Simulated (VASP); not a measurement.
# Be2C (Fm-3m) in VASP: dielectric tensor with PBE

Aim: the dielectric tensor of Be2C with PBE.

All numbers are computed with VASP 6.6.1; they aren't measurements. Logs are shortened: lines on timing, memory, paths and dates and some standing lists are left out, and cuts for length are marked.

## 1. The cell of the first run

The structure is cubic, space group Fm-3m (No. 225). The conventional cell has a = 4.330 Å, b = 4.330 Å, c = 4.330 Å, α = 90.00°, β = 90.00°, γ = 90.00°. Within 2.5 Å of Be (site symmetry -43m) lie 4 C at 1.87 Å and 6 Be at 2.17 Å. Within 2.5 Å of C (site symmetry m-3m) lie 8 Be at 1.87 Å.

## 2. Dielectric tensor, PBE

Contents of INCAR:

```
SYSTEM = Be2C
  ALGO = Normal
  EDIFF = 1E-8
  ENCUT = 520
  GGA = PE
  GGA_COMPAT = .False.
  ISIF = 2
  ISMEAR = 0
  LASPH = .True.
  LCHARG = .False.
  LEPSILON = .True.
  LREAL = .False.
  LWAVE = .False.
  NELM = 120
  PREC = Accurate
  SIGMA = 0.01
```

Contents of KPOINTS:

```
k-points
0
Gamma
  8 8 8
  0 0 0
```

Contents of POSCAR:

```
Be2C
1.0
    0.0000000000      2.1650000000      2.1650000000
    2.1650000000      0.0000000000      2.1650000000
    2.1650000000      2.1650000000      0.0000000000
Be C
2 1
Direct
    0.2500000000      0.2500000000      0.2500000000
    0.7500000000      0.7500000000      0.7500000000
    0.0000000000      0.0000000000      0.0000000000
```

Potentials or basis: VASP PAW PBE potentials, release 64 (Be, C).

On the command line:

```bash
cat potpaw_PBE.64/Be/POTCAR potpaw_PBE.64/C/POTCAR > POTCAR
mpirun -np 1 vasp_std > vasp.out
```

OUTCAR:

```text
SYSTEM = Be2C
   EDIFF = 1E-8
   ENCUT = 520
   GGA = PE
   ISIF = 2
   ISMEAR = 0
   LASPH = .True.
   LEPSILON = .True.
   LREAL = .False.
   NELM = 120
   PREC = Accurate

 ion  position               nearest neighbor table
   1  0.250  0.250  0.250-   3 1.87   3 1.87   3 1.87   3 1.87   2 2.17   2 2.17   2 2.17   2 2.17
                             2 2.17   2 2.17
   2  0.750  0.750  0.750-   3 1.87   3 1.87   3 1.87   3 1.87   1 2.17   1 2.17   1 2.17   1 2.17
                             1 2.17   1 2.17
   3  0.000  0.000  0.000-   2 1.87   2 1.87   2 1.87   1 1.87   2 1.87   1 1.87   1 1.87   1 1.87

  LATTYP: Found a face centered cubic cell.
 ALAT       =     4.3300000000

  Lattice vectors:

 A1 = (   0.0000000000,   2.1650000000,   2.1650000000)
 A2 = (   2.1650000000,   0.0000000000,   2.1650000000)
 A3 = (   2.1650000000,   2.1650000000,   0.0000000000)

Analysis of symmetry for initial positions (statically):
=====================================================================
 Subroutine PRICEL returns:
 Original cell was already a primitive cell.

 Routine SETGRP: Setting up the symmetry group for a
 face centered cubic supercell.

 Subroutine GETGRP returns: Found 48 space group operations
 (whereof 48 operations were pure point group operations)
 out of a pool of 48 trial point group operations.

The static configuration has the point symmetry O_h .

Analysis of symmetry for dynamics (positions and initial velocities):
=====================================================================
 Subroutine PRICEL returns:
 Original cell was already a primitive cell.

 Routine SETGRP: Setting up the symmetry group for a
 face centered cubic supercell.

 Subroutine GETGRP returns: Found 48 space group operations
 (whereof 48 operations were pure point group operations)
 out of a pool of 48 trial point group operations.

The dynamic configuration has the point symmetry O_h .

 Subroutine INISYM returns: Found 48 space group operations
 (whereof 48 operations are pure point group operations),
 and found     1 'primitive' translations

----------------------------------------------------------------------------------------

                                     Primitive cell

  volume of cell :      20.2957

  direct lattice vectors                    reciprocal lattice vectors
     0.000000000  2.165000000  2.165000000    -0.230946882  0.230946882  0.230946882
     2.165000000  0.000000000  2.165000000     0.230946882 -0.230946882  0.230946882
     2.165000000  2.165000000  0.000000000     0.230946882  0.230946882 -0.230946882

  length of vectors
     3.061772363  3.061772363  3.061772363     0.400011734  0.400011734  0.400011734

  position of ions in fractional coordinates (direct lattice)
     0.250000000  0.250000000  0.250000000
     0.750000000  0.750000000  0.750000000
     0.000000000  0.000000000  0.000000000

  ion indices of the primitive-cell ions
   primitive index   ion index
                 1           1
                 2           2
                 3           3

----------------------------------------------------------------------------------------

 KPOINTS: k-points

Automatic generation of k-mesh.
 Grid dimensions read from file:
 generate k-points for:    8    8    8

 Generating k-lattice:

  Cartesian coordinates                     Fractional coordinates (reciprocal lattice)
    -0.028868360  0.028868360  0.028868360     0.125000000  0.000000000  0.000000000
     0.028868360 -0.028868360  0.028868360     0.000000000  0.125000000  0.000000000
     0.028868360  0.028868360 -0.028868360     0.000000000  0.000000000  0.125000000

  Length of vectors
     0.050001467  0.050001467  0.050001467

  Shift w.r.t. Gamma in fractional coordinates (k-lattice)
     0.000000000  0.000000000  0.000000000

[... 82 lines left out ...]
 Gauss-broadening in eV      SIGMA  =   0.01
  energy-cutoff  :      520.00
  volume of cell :       20.30
 maximum number of plane-waves:       568
   NGX = 11   NGY = 11   NGZ = 11

--------------------------------------- Ionic step        1  -------------------------------------------

 number of electron       8.0000000 magnetization

 E-fermi :   7.7879     XC(G=0): -11.4364

 val. band max:        7.7243152136   @ k =   0.0000   0.0000   0.0000
 cond. band min:       8.8813146484   @ k =   0.5000   0.5000   0.0000
 fundamental gap:      1.1569994348
 Fermi energy:         7.7878589079

 k-point     1 :       0.0000    0.0000    0.0000
  band No.  band energies     occupation
      1      -7.3116      2.00000
      2       7.7243      2.00000
      3       7.7243      2.00000
      4       7.7243      2.00000
      5      11.8506      0.00000
      6      11.8506      0.00000
      7      11.8506      0.00000
      8      14.4688      0.00000
[... 243 lines left out ...]
 k-point    24 :      -0.3750    0.2500    0.1250
  band No.  band energies     occupation
      1      -3.9942      2.00000
      2      -0.3117      2.00000
      3       3.6073      2.00000
      4       4.3372      2.00000
      5      12.8769      0.00000
      6      14.3079      0.00000
      7      17.4934      0.00000
      8      18.3496      0.00000

 [... further k-points ...]

  FORCE on cell =-STRESS in cart. coord.  units (eV):
  Direction    XX          YY          ZZ          XY          YZ          ZX
  --------------------------------------------------------------------------------------
  -------------------------------------------------------------------------------------
  Total        0.0212769      0.0212769      0.0212769      0.0000000      0.0000000      0.0000000
  in kB        1.6796365      1.6796365      1.6796365      0.0000000      0.0000000      0.0000000
  external PRESSURE =       1.6796365 kB  Pullay stress =       0.0000000 kB

 VOLUME and BASIS-vectors are now :
 -----------------------------------------------------------------------------
  energy-cutoff  :      520.00
  volume of cell :       20.30
      direct lattice vectors                 reciprocal lattice vectors
     0.000000000  2.165000000  2.165000000    -0.230946882  0.230946882  0.230946882
     2.165000000  0.000000000  2.165000000     0.230946882 -0.230946882  0.230946882
     2.165000000  2.165000000  0.000000000     0.230946882  0.230946882 -0.230946882

 POSITION                                       TOTAL-FORCE (eV/Angst)
 -----------------------------------------------------------------------------------
      1.08250      1.08250      1.08250        -0.000000     -0.000000     -0.000000
      3.24750      3.24750      3.24750         0.000000      0.000000      0.000000
      0.00000      0.00000      0.00000        -0.000000     -0.000000     -0.000000
 -----------------------------------------------------------------------------------
    total drift:                               -0.000000      0.000000      0.000000

  FREE ENERGIE OF THE ION-ELECTRON SYSTEM (eV)
  ---------------------------------------------------
  free  energy   TOTEN  =       -17.4553058070 eV

  energy  without entropy=      -17.4553058070  energy(sigma->0) =      -17.45530581

 HEAD OF MICROSCOPIC STATIC DIELECTRIC TENSOR (INDEPENDENT PARTICLE, excluding Hartree and local field effects)
 ------------------------------------------------------
           7.317708    -0.000000     0.000000
          -0.000000     7.317708    -0.000000
          -0.000000    -0.000000     7.317708
 ------------------------------------------------------

 Free energy of the ion-electron system (eV)
  ---------------------------------------------------
  ---------------------------------------------------
  free energy    TOTEN  =        -0.36506556 eV

  energy without entropy =       -0.36506556

------------------------ aborting loop because EDIFF is reached ----------------------------------------

--------------------------------------- Ionic step        2  -------------------------------------------

------------------------ aborting loop because EDIFF is reached ----------------------------------------

--------------------------------------- Ionic step        3  -------------------------------------------

 Free energy of the ion-electron system (eV)
  ---------------------------------------------------
  ---------------------------------------------------
  free energy    TOTEN  =        -0.36506556 eV

  energy without entropy =       -0.36506556

------------------------ aborting loop because EDIFF is reached ----------------------------------------

 PIEZOELECTRIC TENSOR FIELD DIRECTION 3  (e Angst)
 -----------------------------------------------------------------------------
     0.00043  0.00000  0.00000           ( -0.00000  0.00000  0.00000)
     0.00000  0.00043  0.00000           (  0.00000 -0.00000 -0.00000)
     0.00000 -0.00000 -0.00137           (  0.00000 -0.00000 -0.00001)

 PIEZOELECTRIC TENSOR FIELD DIRECTION 3  (C/m^2)
 -----------------------------------------------------------------------------
     0.00034  0.00000  0.00000
     0.00000  0.00034  0.00000
     0.00000 -0.00000 -0.00108

 MACROSCOPIC STATIC DIELECTRIC TENSOR (including local field effects in DFT)
 ------------------------------------------------------
           7.059821     0.000000     0.000000
          -0.000000     7.059821    -0.000000
           0.000000     0.000000     7.059821
 ------------------------------------------------------

 PIEZOELECTRIC TENSOR (including local field effects)  for field in x, y, z        (e  Angst)
          XX          YY          ZZ          XY          YZ          ZX
  --------------------------------------------------------------------------------
  x     0.00000     0.00000     0.00000     0.00000     0.00000     0.00000
  y     0.00000     0.00000     0.00000     0.00000     0.00000     0.00000
  z     0.00000     0.00000     0.00000     0.00000     0.00000     0.00000

 PIEZOELECTRIC TENSOR (including local field effects)  for field in x, y, z        (C/m^2)
          XX          YY          ZZ          XY          YZ          ZX
  --------------------------------------------------------------------------------
  x     0.00000     0.00000     0.00000     0.00000     0.00000     0.00000
  y     0.00000     0.00000     0.00000     0.00000     0.00000     0.00000
  z     0.00000     0.00000     0.00000     0.00000     0.00000     0.00000

 BORN EFFECTIVE CHARGES (including local field effects) (in |e|, cummulative output)
 ---------------------------------------------------------------------------------
 ion    1
    1     1.54500     0.00000     0.00000
    2     0.00000     1.54500     0.00000
    3     0.00000     0.00000     1.54500
 ion    2
    1     1.54500    -0.00000     0.00000
    2    -0.00000     1.54500    -0.00000
    3    -0.00000     0.00000     1.54500
 ion    3
    1    -3.09001     0.00000     0.00000
    2    -0.00000    -3.09001     0.00000
    3     0.00000     0.00000    -3.09001
```

Run time: 36 s. Hardware: 1 thread of Intel Xeon Platinum 8375C at 2.90GHz (Ice Lake), shared host; peak memory 0.15 GiB.

Results:

* Band gap on the k mesh: 1.16 eV (least direct gap 4.13 eV)
* Electronic dielectric tensor (diagonal): 7.06
* Born charges (mean of the diagonal): Be +1.54; C -3.09 e

Levels at points of the mesh, in eV from the valence-band top:
| k point | band 1 | band 2 | band 3 | band 4 | band 5 | band 6 | band 7 | band 8 |
| --- | --- | --- | --- | --- | --- | --- | --- | --- |
| (0.00, 0.00, 0.00) | -15.04 | 0.00 | 0.00 | 0.00 | 4.13 | 4.13 | 4.13 | 6.74 |
| (0.50, 0.00, 0.00) | -12.17 | -8.72 | -1.83 | -1.83 | 5.00 | 5.00 | 7.00 | 9.81 |
| (0.50, 0.50, 0.00) | -11.42 | -6.77 | -4.73 | -4.73 | 1.16 | 5.72 | 13.24 | 13.24 |

Electronic dielectric tensor:
```
7.06 0.00 0.00
0.00 7.06 0.00
0.00 0.00 7.06
```

Born effective charge tensors (e):
atom 1, Be
```
1.54 0.00 0.00
0.00 1.54 0.00
0.00 0.00 1.54
```
atom 2, Be
```
1.54 0.00 0.00
0.00 1.54 0.00
0.00 0.00 1.54
```
atom 3, C
```
-3.09  0.00  0.00
 0.00 -3.09  0.00
 0.00  0.00 -3.09
```

A k mesh can miss the band edges.
